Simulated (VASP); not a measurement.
# K (C2/m) in VASP: further runs

The runs below take K through single point, with PBEsol.

Everything below comes from runs of VASP 6.6.1. Logs are shortened: lines on timing, memory, paths and dates and some standing lists are left out, and cuts for length are marked.

## Step 1: The cell of the first run

It takes space group C2/m (No. 12, monoclinic). The conventional cell has a = 7.994 Å, b = 4.892 Å, c = 7.726 Å, α = 90.00°, β = 90.39°, γ = 90.00°.

## Step 2: Single point, PBEsol (strained and its atoms moved)

Contents of INCAR:

```
  PREC = Accurate
  ENCUT = 520
  EDIFF = 1E-7
  ISMEAR = 0
  SIGMA = 0.1
  LREAL = False
  LASPH = True
  NELM = 60
  ALGO = Fast
  ISIF = 2
  LWAVE = False
  LCHARG = False
  GGA = PS
  NBANDS = 16
```

Contents of KPOINTS:

```
Automatic mesh
0
Gamma
  10 10 6
```

Contents of POSCAR:

```
K
1.0
    2.4459344869     -3.9970557955      0.0135190189
    2.4459344869      3.9970557955     -0.0135190189
    0.0000000000     -0.0260914054      7.7261025858
K
2
Direct
    0.8308882443      0.1691117557      0.2659789188
    0.1691117557      0.8308882443      0.7340210812
```

Potentials or basis: VASP PAW PBE potentials, release 64 (K_sv).

Command:

```bash
$ cat potpaw_PBE.64/K_sv/POTCAR > POTCAR
$ mpirun -np 1 vasp_std > vasp.out
```

OUTCAR:

```text
PREC = Accurate
   ENCUT = 520
   EDIFF = 1E-7
   ISMEAR = 0
   LREAL = False
   LASPH = True
   NELM = 60
   ISIF = 2
   GGA = PS

 ion  position               nearest neighbor table
   1  0.831  0.169  0.266-
   2  0.169  0.831  0.734-

  LATTYP: Found a base centered monoclinic cell.
 ALAT       =     7.9941573155
 B/A-ratio  =     0.6119305364
 C/A-ratio  =     0.9664741807
 COS(beta)  =    -0.0067592132

  Lattice vectors:

 A1 = (   2.4459344869,   3.9970557955,  -0.0135190189)
 A2 = (  -2.4459344869,   3.9970557955,  -0.0135190189)
 A3 = (   0.0000000000,  -0.0260914054,   7.7261025858)

Analysis of symmetry for initial positions (statically):
=====================================================================
 Subroutine PRICEL returns:
 Original cell was already a primitive cell.

 Routine SETGRP: Setting up the symmetry group for a
 base centered monoclinic supercell.

 Subroutine GETGRP returns: Found  4 space group operations
 (whereof  4 operations were pure point group operations)
 out of a pool of  4 trial point group operations.

The static configuration has the point symmetry C_2h.

Analysis of symmetry for dynamics (positions and initial velocities):
=====================================================================
 Subroutine PRICEL returns:
 Original cell was already a primitive cell.

 Routine SETGRP: Setting up the symmetry group for a
 base centered monoclinic supercell.

 Subroutine GETGRP returns: Found  4 space group operations
 (whereof  4 operations were pure point group operations)
 out of a pool of  4 trial point group operations.

The dynamic configuration has the point symmetry C_2h.

 Subroutine INISYM returns: Found  4 space group operations
 (whereof  4 operations are pure point group operations),
 and found     1 'primitive' translations

----------------------------------------------------------------------------------------

                                     Primitive cell

  volume of cell :     151.0673

  direct lattice vectors                    reciprocal lattice vectors
     2.445934487 -3.997055796  0.013519019     0.204420847 -0.125093503 -0.000422447
     2.445934487  3.997055796 -0.013519019     0.204420847  0.125093503  0.000422447
     0.000000000 -0.026091405  7.726102586     0.000000000  0.000437773  0.129432843

  length of vectors
     4.686068001  4.686068001  7.726146642     0.239659020  0.239659020  0.129433583

[... 73 lines left out ...]
   ICHARG =      2    charge: 1-file 2-atom 10-const
   ISPIN  =      1    spin polarized calculation?
   LNONCOLLINEAR =      F non collinear calculations
   LSORBIT =      F    spin-orbit coupling
   LASPH  =      T    aspherical Exc in radial PAW
   ENCUT  =  520.0 eV  38.22 Ry    6.18 a.u.   8.71  8.71 14.37*2*pi/ulx,y,z
   NELM   =     60;   NELMIN=  2; NELMDL= -5     # of ELM steps
   EDIFF  = 0.1E-06   stopping-criterion for ELM
   LREAL  =      F    real-space projection
   EDIFFG = 0.1E-05   stopping-criterion for IOM
   NSW    =      0    number of steps for IOM
   IBRION =     -1    ionic relax: 0-MD 1-quasi-New 2-CG
   NFREE  =      0    steps in history (QN), initial steepest desc. (CG)
   ISIF   =      2    stress and relaxation
   ISYM   =      2    0-nonsym 1-usesym 2-fastsym
   POTIM  = 0.5000    time-step for ionic-motion
   TEBEG  =    0.0;   TEEND  =   0.0 temperature during run
   PSTRESS=    0.0 pullay stress
   NELECT =      18.0000    total number of electrons
   NUPDOWN=      -1.0000    fix difference up-down
   EMIN   =  10.00;   EMAX   =-10.00  energy-range for DOS
   EFERMI =   0.00;   METHOD = LEGACY
   ISMEAR =     0;   SIGMA  =   0.10  broadening in eV -4-tet -1-fermi 0-gaus
   EFERMI_NEDOS =   21; number of points for ismear=-14 and -15
   IALGO  =     68    algorithm
   IMIX   =      4    mixing-type and parameters
     AMIX     =   0.40;   BMIX     =  1.00
     AMIX_MAG =   1.60;   BMIX_MAG =  1.00
  volume/ion in A,a.u.               =      75.53       509.73
  Fermi-wavevector in a.u.,A,eV,Ry     =   0.805580  1.522326  8.829631  0.648960
  Thomas-Fermi vector in A             =   1.913852
   LORBIT       =      0    0 simple, 1 ext, 2 COOP (PROOUT), +10 PAW based schemes
   GGA     = PS    functional components
   LHFCALC =     F    Hartree Fock is set to
   AEXX    =    0.0000 exact exchange contribution
   IVDW    =     0    specifies the selected vdW correction
   LEPSILON=     F    determine dielectric tensor
   LRPA    =     F    only Hartree local field effects (RPA)
 non-spin polarized calculation
 RMM-DIIS sequential band-by-band and
 Gauss-broadening in eV      SIGMA  =   0.10
  energy-cutoff  :      520.00
  volume of cell :      151.07
 maximum number of plane-waves:      4090
   NGX = 17   NGY = 17   NGZ = 29

 number of electron      18.0000001 magnetization

 Free energy of the ion-electron system (eV)
  ---------------------------------------------------
  ext. energy  EPLUGINS =         0.00000000
  ---------------------------------------------------
  free energy    TOTEN  =        -2.25327746 eV

  energy without entropy =       -2.24571401  energy(sigma->0) =       -2.24949573

 E-fermi :  -0.2301     XC(G=0):  -5.6263

 val. band max:       -0.2448137349   @ k =   0.1000   0.1000   0.1667
 cond. band min:      -0.2298646769   @ k =  -0.2000   0.1000   0.1667
 fundamental gap:      0.0149490581
 Fermi energy:        -0.2300770789

 k-point     1 :       0.0000    0.0000    0.0000
  band No.  band energies     occupation
      1     -32.2313      2.00000
      2     -32.2273      2.00000
      3     -15.8084      2.00000
      4     -15.7537      2.00000
      5     -15.7520      2.00000
      6     -15.7429      2.00000
[... 433 lines left out ...]
      3     -15.7945      2.00000
      4     -15.7876      2.00000
      5     -15.7815      2.00000
      6     -15.7682      2.00000
[... 8 lines left out ...]
     15       2.7176      0.00000
     16       3.6133      0.00000

 [... further k-points ...]
[... 5 lines left out ...]
  --------------------------------------------------------------------------------------
  -------------------------------------------------------------------------------------
  Total       -0.2537265     -0.0796494     -0.1513884      0.0000000     -0.0054142      0.0000000
  in kB       -2.6909517     -0.8447392     -1.6055823      0.0000000     -0.0574217      0.0000000
  external PRESSURE =      -1.7137577 kB  Pullay stress =       0.0000000 kB

 VOLUME and BASIS-vectors are now :
 -----------------------------------------------------------------------------
  energy-cutoff  :      520.00
  volume of cell :      151.07
      direct lattice vectors                 reciprocal lattice vectors
     2.445934487 -3.997055796  0.013519019     0.204420847 -0.125093503 -0.000422447
     2.445934487  3.997055796 -0.013519019     0.204420847  0.125093503  0.000422447
     0.000000000 -0.026091405  7.726102586     0.000000000  0.000437773  0.129432843

 POSITION                                       TOTAL-FORCE (eV/Angst)
 -----------------------------------------------------------------------------------
      2.44593     -2.65210      2.06393         0.000000      0.011066     -0.093120
      2.44593      2.62601      5.66218         0.000000     -0.011066      0.093120
 -----------------------------------------------------------------------------------
    total drift:                                0.000000      0.000000      0.000000

  FREE ENERGIE OF THE ION-ELECTRON SYSTEM (eV)
  ---------------------------------------------------
  free  energy   TOTEN  =        -2.2532774596 eV

  energy  without entropy=       -2.2457140092  energy(sigma->0) =       -2.24949573
```

OSZICAR:

```text
N       E                     dE             d eps       ncg     rms          rms(c)
DAV:   1     0.111547202409E+03    0.11155E+03   -0.75613E+03  5504   0.883E+02
DAV:   2     0.628320819216E+01   -0.10526E+03   -0.10293E+03  6752   0.259E+02
DAV:   3    -0.187027722735E+01   -0.81535E+01   -0.81202E+01 10360   0.515E+01
DAV:   4    -0.225234746862E+01   -0.38207E+00   -0.38183E+00  7712   0.857E+00
DAV:   5    -0.225932820164E+01   -0.69807E-02   -0.69803E-02  9176   0.923E-01    0.267E+00
RMM:   6    -0.225437746884E+01    0.49507E-02   -0.61218E-03  6506   0.493E-01    0.174E+00
RMM:   7    -0.225321638391E+01    0.11611E-02   -0.14091E-02  7552   0.644E-01    0.136E-01
RMM:   8    -0.225319614981E+01    0.20234E-04   -0.21415E-03  8472   0.347E-01    0.444E-02
RMM:   9    -0.225325489971E+01   -0.58750E-04   -0.34534E-04  9196   0.896E-02    0.287E-02
RMM:  10    -0.225326961980E+01   -0.14720E-04   -0.75352E-05  9902   0.446E-02    0.103E-02
RMM:  11    -0.225327438440E+01   -0.47646E-05   -0.27527E-05 10100   0.290E-02    0.192E-03
RMM:  12    -0.225327559541E+01   -0.12110E-05   -0.15062E-05 10393   0.175E-02    0.250E-03
RMM:  13    -0.225327636948E+01   -0.77408E-06   -0.59370E-06  9773   0.115E-02    0.201E-03
RMM:  14    -0.225327698453E+01   -0.61505E-06   -0.34218E-06  9406   0.841E-03    0.796E-04
RMM:  15    -0.225327729536E+01   -0.31083E-06   -0.17287E-06  9088   0.622E-03    0.624E-04
RMM:  16    -0.225327744605E+01   -0.15068E-06   -0.10494E-06  8484   0.466E-03    0.581E-04
RMM:  17    -0.225327745962E+01   -0.13571E-07   -0.61179E-07  7813   0.355E-03
   1 F= -.22532775E+01 E0= -.22494957E+01  d E =-.756345E-02
```

stdout:

```text
POSCAR found type information on POSCAR K
 POSCAR found :  1 types and       2 ions
 scaLAPACK will be used
 -----------------------------------------------------------------------------
|                                                                             |
[... 22 lines left out ...]
 num prob  num prob  num prob  num prob  num prob  num prob RMM:  16    -0.225327744605E+01   -0.15068E-06   -0.10494E-06  8484   0.466E-03    0.581E-04
 num prob  num prob  num prob  num prob WARNING in EDDRMM: call to ZHEGV failed, returncode =   8  4     14
WARNING in EDDRMM: call to ZHEGV failed, returncode =   8  4     12
 num prob  num prob  num prob  num prob WARNING in EDDRMM: call to ZHEGV failed, returncode =   8  4     12
 num prob  num prob RMM:  17    -0.225327745962E+01   -0.13571E-07   -0.61179E-07  7813   0.355E-03
```

Wall time 12 min (1 thread of Intel Xeon 8259CL, shared host); peak memory 0.49 GiB.

What came out:

| Quantity | Value |
| --- | --- |
| Free energy | -2.2533 eV |
| Pressure | -0.2 GPa |
| Largest force | 0.094 eV/Å |
| Band gap on the k mesh | zero (bands 9 and 10 overlap by 2.24 eV) |

Forces on the atoms (eV/Å):
```
K    0.000  0.011 -0.093
K    0.000 -0.011  0.093
```

Levels at points of the mesh, in eV from the Fermi level:
```tsv
k point	band 6	band 7	band 8	band 9	band 10	band 11	band 12	band 13
(0.00, 0.00, 0.00)	-15.51	-15.51	-15.51	-2.12	0.34	0.57	3.82	4.20
(0.50, 0.00, 0.00)	-15.53	-15.53	-15.52	0.06	0.19	1.64	1.99	2.23
(0.50, 0.50, 0.00)	-15.54	-15.53	-15.52	0.24	0.37	1.72	1.94	2.41
(0.00, 0.00, 0.50)	-15.52	-15.52	-15.51	-1.49	-1.32	2.58	2.95	3.86
(0.50, 0.00, 0.50)	-15.53	-15.53	-15.52	0.54	0.57	0.80	0.83	2.98
(0.50, 0.50, 0.50)	-15.53	-15.53	-15.53	0.70	0.72	0.99	0.99	2.90
```

Caveat: the cell differs from its parent crystal (strained and its atoms moved); the PAW data sets were made with another functional, which shifts forces and pressure a little.

## Step 3: Single point, PBEsol (one atom moved)

Contents of INCAR:

```
SYSTEM = K
PREC = Accurate
ENCUT = 520
EDIFF = 1E-6
ISMEAR = 0
SIGMA = 0.1
LREAL = .False.
LASPH = .True.
NELM = 80
ALGO = Fast
ISIF = 2
LWAVE = .False.
LCHARG = .False.
GGA = PS
NBANDS = 16
```

Contents of KPOINTS:

```
regular mesh
0
Gamma
  10 10 6
  0 0 0
```

Contents of POSCAR:

```
K
1.0
    2.4379623500     -4.0476104500      0.0000000000
    2.4379623500      4.0476104500      0.0000000000
    0.0000000000      0.0000000000      7.8117980100
K
2
Direct
    0.8206130200      0.1793869800      0.2500000000
    0.1793869800      0.8206130200      0.7692017254
```

Potentials or basis: VASP PAW PBE potentials, release 64 (K_sv).

Command:

```bash
$ cat potpaw_PBE.64/K_sv/POTCAR > POTCAR
$ mpirun -np 1 vasp_std > vasp.out
```

OUTCAR:

```text
SYSTEM = K
   PREC = Accurate
   ENCUT = 520
   EDIFF = 1E-6
   ISMEAR = 0
   LREAL = .False.
   LASPH = .True.
   NELM = 80
   ISIF = 2
   GGA = PS

 ion  position               nearest neighbor table
   1  0.821  0.179  0.250-
   2  0.179  0.821  0.769-

  LATTYP: Found a base centered orthorhombic cell.
 ALAT       =     4.8759247000
 B/A-ratio  =     1.6602432150
 C/A-ratio  =     1.6021162119

  Lattice vectors:

[... 193 lines left out ...]
      4     -15.8092      2.00000
      5     -15.8042      2.00000
      6     -15.7984      2.00000
[... 433 lines left out ...]
      3     -15.8438      2.00000
      4     -15.8376      2.00000
      5     -15.8326      2.00000
      6     -15.8242      2.00000
[... 8 lines left out ...]
     15       2.6029      0.00000
     16       3.5638      0.00000

 [... further k-points ...]
[... 5 lines left out ...]
  --------------------------------------------------------------------------------------
  -------------------------------------------------------------------------------------
  Total       -0.2533254     -0.2063361     -0.2646282      0.0000000     -0.0018615      0.0000000
  in kB       -2.6325859     -2.1442684     -2.7500462      0.0000000     -0.0193451      0.0000000
  external PRESSURE =      -2.5089668 kB  Pullay stress =       0.0000000 kB

 VOLUME and BASIS-vectors are now :
 -----------------------------------------------------------------------------
  energy-cutoff  :      520.00
  volume of cell :      154.17
      direct lattice vectors                 reciprocal lattice vectors
     2.437962350 -4.047610450  0.000000000     0.205089303 -0.123529674  0.000000000
     2.437962350  4.047610450  0.000000000     0.205089303  0.123529674  0.000000000
     0.000000000  0.000000000  7.811798010     0.000000000  0.000000000  0.128011502

 POSITION                                       TOTAL-FORCE (eV/Angst)
 -----------------------------------------------------------------------------------
      2.43796     -2.59543      1.95295         0.000000     -0.002312      0.049821
      2.43796      2.59543      6.00885         0.000000      0.002312     -0.049821
 -----------------------------------------------------------------------------------
    total drift:                                0.000000     -0.000001      0.000005

  FREE ENERGIE OF THE ION-ELECTRON SYSTEM (eV)
  ---------------------------------------------------
  free  energy   TOTEN  =        -2.2580527402 eV

  energy  without entropy=       -2.2504921687  energy(sigma->0) =       -2.25427245
```

It took 6.6 min on 1 thread of Intel Xeon 8259CL, shared host; peak memory 0.49 GiB.

What came out:

```yaml
Free_energy: -2.2581 eV
Pressure: -0.3 GPa
Largest_force: 0.050 eV/Å
Band_gap_on_the_k_mesh: zero (bands 9 and 10 overlap by 2.26 eV)
```

Forces on the atoms (eV/Å):
```
K    0.000 -0.002  0.050
K    0.000  0.002 -0.050
```

Caveat: the cell differs from its parent crystal (one atom moved); the PAW data sets were made with another functional, which shifts forces and pressure a little.

## Step 4: Single point, PBEsol (strained and its atoms moved)

Contents of INCAR:

```
SYSTEM = K
ALGO = Fast
EDIFF = 1E-6
ENCUT = 520
GGA = PS
ISIF = 2
ISMEAR = 0
LASPH = .TRUE.
LCHARG = .FALSE.
LREAL = .FALSE.
LWAVE = .FALSE.
NBANDS = 16
NELM = 80
PREC = Accurate
SIGMA = 0.1
```

Contents of KPOINTS:

```
k-points
0
G
  10 10 6
  0 0 0
```

Contents of POSCAR:

```
K
1.0
    2.5488896369     -3.9290559399      0.1216711701
    2.5488896369      3.9290559399     -0.1216711701
    0.0000000000     -0.2348226482      7.3453555508
K
2
Direct
    0.8196135036      0.1803864964      0.2180138904
    0.1803864964      0.8196135036      0.7819861096
```

Command:

```bash
$ cat potpaw_PBE.64/K_sv/POTCAR > POTCAR
$ mpirun -np 1 vasp_std > vasp.out
```

Run time: 2.9 min. Hardware: 1 thread of Intel Xeon 6975P-C (Granite Rapids), shared host; peak memory 0.47 GiB.

Results (log left out):

```
Free energy            : -2.2023 eV
Pressure               : 0.0 GPa
Largest force          : 0.237 eV/Å
Band gap on the k mesh : zero (bands 9 and 10 overlap by 2.04 eV)
```

Forces in eV/Å, atoms in the order of the input:
```
K    0.000  0.042  0.233
K    0.000 -0.042 -0.233
```

Stress tensor (GPa, compression positive):
```
-0.22  0.00  0.00
 0.00  0.07  0.13
 0.00  0.13  0.24
```

Levels at points of the mesh, in eV from the Fermi level:
| k point | band 6 | band 7 | band 8 | band 9 | band 10 | band 11 | band 12 | band 13 |
| --- | --- | --- | --- | --- | --- | --- | --- | --- |
| (0.00, 0.00, 0.00) | -15.53 | -15.53 | -15.52 | -2.17 | 0.50 | 0.79 | 3.40 | 3.93 |
| (0.50, 0.00, 0.00) | -15.55 | -15.54 | -15.53 | -0.09 | 0.04 | 1.75 | 1.97 | 2.17 |
| (0.50, 0.50, 0.00) | -15.56 | -15.54 | -15.54 | 0.25 | 0.40 | 1.62 | 1.95 | 2.78 |
| (0.00, 0.00, 0.50) | -15.54 | -15.53 | -15.53 | -1.54 | -1.22 | 2.65 | 3.50 | 3.52 |
| (0.50, 0.00, 0.50) | -15.54 | -15.54 | -15.53 | 0.40 | 0.45 | 0.75 | 0.83 | 2.87 |
| (0.50, 0.50, 0.50) | -15.55 | -15.54 | -15.54 | 0.62 | 0.82 | 1.01 | 1.26 | 2.85 |

Caveat: the cell differs from its parent crystal (strained and its atoms moved); the PAW data sets were made with another functional, which shifts forces and pressure a little.

## Step 5: Overview

```csv
cell,further INCAR settings,gap on the mesh (eV),pressure (GPa),largest force (eV/Å)
"a = 4.686, b = 4.686, c = 7.726 Å, angles 90.3, 89.7, 117.1°, 2 atoms, atomic positions A",ALGO = Fast; EDIFF = 1e-07; NBANDS = 16,none,-0.2,0.09
"a = 4.725, b = 4.725, c = 7.812 Å, angles 90.0, 90.0, 117.9°, 2 atoms, atomic positions B",ALGO = Fast; EDIFF = 1e-06; NBANDS = 16,none,-0.3,0.05
"a = 4.685, b = 4.685, c = 7.349 Å, angles 93.0, 87.0, 114.1°, 2 atoms, atomic positions C",ALGO = Fast; EDIFF = 1e-06; NBANDS = 16,none,0.0,0.24
```

Alike in all rows: task single point; level PBEsol; potentials or basis VASP PAW PBE potentials, release 64 (K_sv); no spin polarisation; k mesh 10 × 10 × 6; cutoff (eV) 520; smearing gaussian 0.1 eV.

Caveats: the PAW data sets were made with another functional, which shifts forces and pressure a little.

Absolute energies hang on the potentials; compare differences alone.
